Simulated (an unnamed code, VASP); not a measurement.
**Mg24O23 in VASP and in the unnamed code**

```
Mg O
1.0
    -4.96168    2.86463   -4.98288
     4.96168   -2.86463   -4.98288
    -4.96168   -8.59388    4.98288
Mg O
24 23
Cartesian
  -4.9614 -6.6845 -4.9878
  -4.9621 -6.6840 0.0230
  -1.6527 -6.6848 0.0126
  -1.6554 -6.6807 -4.9703
  -3.3063 -3.8182 0.0081
  -3.3057 -3.8210 -4.9647
  0.0008 -3.8197 -4.9685
  -4.9610 -0.9547 -4.9684
  -1.6541 -0.9566 -4.9747
  3.3099 -3.8201 -4.9639
  -3.3111 1.9100 -4.9694
  1.6548 -0.9544 -4.9702
  -3.3247 -7.6282 -2.4873
  -3.2986 -7.6438 2.5014
  -4.9614 -4.7954 -2.4850
  0.0036 -7.6392 -2.4819
  -6.6129 -1.9054 -2.4796
  -1.6584 -4.7777 -2.4760
  1.6494 -4.7754 -2.4764
  -3.3091 -1.9058 -2.4769
  -0.0021 -1.9133 -2.4787
  0.0008 -1.9035 -7.4587
  -1.6522 0.9521 -2.4806
  -1.6361 0.9653 -7.4683
  -4.9559 -6.6876 2.0158
  -6.6094 -3.8179 -2.9760
  -1.6533 -6.6888 -2.9756
  1.6544 -6.6834 -2.9804
  -3.3117 -3.8180 -2.9708
  -0.0048 -3.8226 -2.9755
  -4.9606 -0.9481 -2.9757
  -1.6539 -0.9549 -2.9798
  -1.6576 -0.9520 -7.9526
  1.6586 -0.9519 -7.9573
  1.6560 -0.9604 -2.9754
  -3.3102 -7.6366 -0.4885
  -8.2700 -4.7736 -0.4853
  -4.9627 -4.7764 -0.4873
  0.0022 -7.6402 -0.4853
  -1.6530 -4.7726 -5.4688
  -1.6520 -4.7754 -0.4831
  -3.3087 -1.9122 -5.4661
  -3.3052 -1.9071 -0.4837
  -0.0006 -1.9100 -0.4849
  0.0021 -1.9097 -5.4657
  3.3094 -1.9106 -5.4672
  -1.6521 0.9577 -5.4701
```

Alike in both runs: task single point; functional PBE; k mesh 2 × 2 × 2; occupations gaussian, width 0.05 eV; collinear spin.

|  | VASP | unnamed code |
| --- | --- | --- |
| version | VASP 6.6.1 | unnamed code |
| potentials or method | VASP PAW PBE potentials, release 64 (Mg, O) | scalar-relativistic, plane waves, PAW |
| plane-wave cutoff (eV) | 520 | 420 |
| valence electrons in the cell | 186 | 378 |

```csv
,VASP,unnamed code,unnamed code less VASP
gap on the k mesh at the Fermi level (eV),2.02,2.01,-0.009
rms of the force components (eV/Å),0.005,0.005,-0.0004
net moment per atom (μB),0.00,0.00,0.000
```

Atom by atom the forces differ by 0.002 eV/Å (rms over components). VASP's potentials hold 186 valence electrons a cell and the unnamed code's 378, so a difference there can come from the potentials and not from the codes. The unnamed code's warnings: seeded moment not kept.

The k mesh is coarse, so the values compare programs but aren't converged.

How long it took:

|  | VASP | unnamed code |
| --- | --- | --- |
| wall time | not given | 181 s |
| run on | 1 MPI rank | 4 threads |
| processor | AMD EPYC 7R13 (Zen 3) | Arm Neoverse V2 |
| GPUs | 1 NVIDIA H100 GPU | none |
| launch command | `mpirun -np 1 vasp_std > vasp.out` | `dft run input.yaml --threads 4 --pin off --max-ram 10240MiB --backend cpu --events-out ev --progress --plain --runs-dir out` |

Each time is that of a single run on a shared host, so it is rough. A time includes anything else that the run computed. The unnamed code was a development build.
